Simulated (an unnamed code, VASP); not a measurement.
TlBr in VASP and in the unnamed code

```
CELL_PARAMETERS angstrom
3.99491 0.00000 0.00000
0.00000 3.99491 0.00000
0.00000 0.00000 3.99491
ATOMIC_POSITIONS crystal
Tl 0.00000 0.00000 0.00000
Br 0.50000 0.50000 0.50000
```

Alike in both runs: task single point; functional PBE; k mesh 2 × 2 × 2; no spin polarisation.

|  | VASP | unnamed code |
| --- | --- | --- |
| version | VASP 6.6.1 | unnamed code |
| potentials or method | VASP PAW PBE potentials, release 64 (Tl_d, Br) | plane waves |
| plane-wave cutoff (eV) | 500 | 420 |
| occupations | gaussian, width 0.01 eV | fixed |
| valence electrons in the cell | 20 | 20 |

|  | VASP | unnamed code | unnamed code less VASP |
| --- | --- | --- | --- |
| gap on the k mesh at the Fermi level (eV) | 1.76 | 1.75 | -0.006 |
| pressure (GPa) | 4.2 | 4.3 | +0.03 |

The k mesh is coarse, so the values compare programs but aren't converged. Spin-orbit coupling is off throughout.

How long it took:

|  | VASP | unnamed code |
| --- | --- | --- |
| wall time | not given | 2.5 s |
| run on | 1 core | 4 threads |
| processor | AMD EPYC 7R13 (Zen 3) | not recorded |
| launch command | `mpirun -np 1 vasp_std > vasp.out` | `dft run input.yaml --threads 4 --pin off --max-ram 3686MiB --backend cpu --events-out ev --progress --plain --runs-dir out` |

Each time is that of a single run on a host shared with other jobs, which can slow it. A time includes anything else that the run computed. The unnamed code was a development build.
